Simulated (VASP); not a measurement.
Here is a VASP 6.6.1 calculation.

The input POSCAR:

```
Cs2KVN6
1.0
    0.0000000000      4.6448425439      4.6448425439
    4.6448425439      0.0000000000      4.6448425439
    4.6448425439      4.6448425439      0.0000000000
N K V Cs
6 1 1 2
Direct
    0.8013195377      0.1986804623      0.1986804623
    0.1986804623      0.8013195377      0.1986804623
    0.1986804623      0.8013195377      0.8013195377
    0.8013195377      0.1986804623      0.8013195377
    0.1986804623      0.1986804623      0.8013195377
    0.8013195377      0.8013195377      0.1986804623
    0.5000000000      0.5000000000      0.5000000000
    0.0000000000      0.0000000000      0.0000000000
    0.2500000000      0.2500000000      0.2500000000
    0.7500000000      0.7500000000      0.7500000000
```

Contents of INCAR.step1:

```
SYSTEM = Cs2KVN6
PREC = Accurate
ENCUT = 520
ISMEAR = -1
SIGMA = 0.134
LREAL = .False.
LASPH = .True.
NELM = 60
NBANDS = 46
GGA = PE
ALGO = Normal
EDIFF = 1E-4
LWAVE = .True.
LCHARG = .False.
```

File INCAR.step2:

```
SYSTEM = Cs2KVN6
PREC = Accurate
ENCUT = 520
EDIFF = 1E-6
ISMEAR = -1
SIGMA = 0.134
LREAL = .False.
LASPH = .True.
NELM = 60
ALGO = Normal
ISIF = 2
LWAVE = .False.
LCHARG = .True.
METAGGA = R2SCAN
LMIXTAU = .True.
LELF = .True.
LVHAR = .True.
NBANDS = 46
ISTART = 1
```

The input KPOINTS:

```
regular mesh
0
Gamma
  7 7 7
  0 0 0
```

Potentials or basis: VASP PAW PBE potentials, release 64 (N, K_sv, V_sv, Cs_sv).

Command:

```sh
$ cat potpaw_PBE.64/N/POTCAR potpaw_PBE.64/K_sv/POTCAR potpaw_PBE.64/V_sv/POTCAR potpaw_PBE.64/Cs_sv/POTCAR > POTCAR
$ cp INCAR.step1 INCAR
$ mpirun -np 1 vasp_std > vasp.out
$ cp INCAR.step2 INCAR
$ mpirun -np 1 vasp_std > vasp.out
```

(1) What does it give for the largest force?

(2) Estimate the band gap on the k mesh.

## Answers

(1) 0.052 eV/Å.

(2) zero (bands 35 and 36 overlap by 0.33 eV).

Caveat: the PAW data sets were made with another functional, which shifts forces and pressure a little; spin-orbit coupling is left out, which moves the levels of the heavy elements; the run has no spin polarisation.

Cost: the r2SCAN single point behind this (10 atoms in its input) took 32 min of wall time on one MPI rank of AMD EPYC 7R13. The host was shared with other jobs.
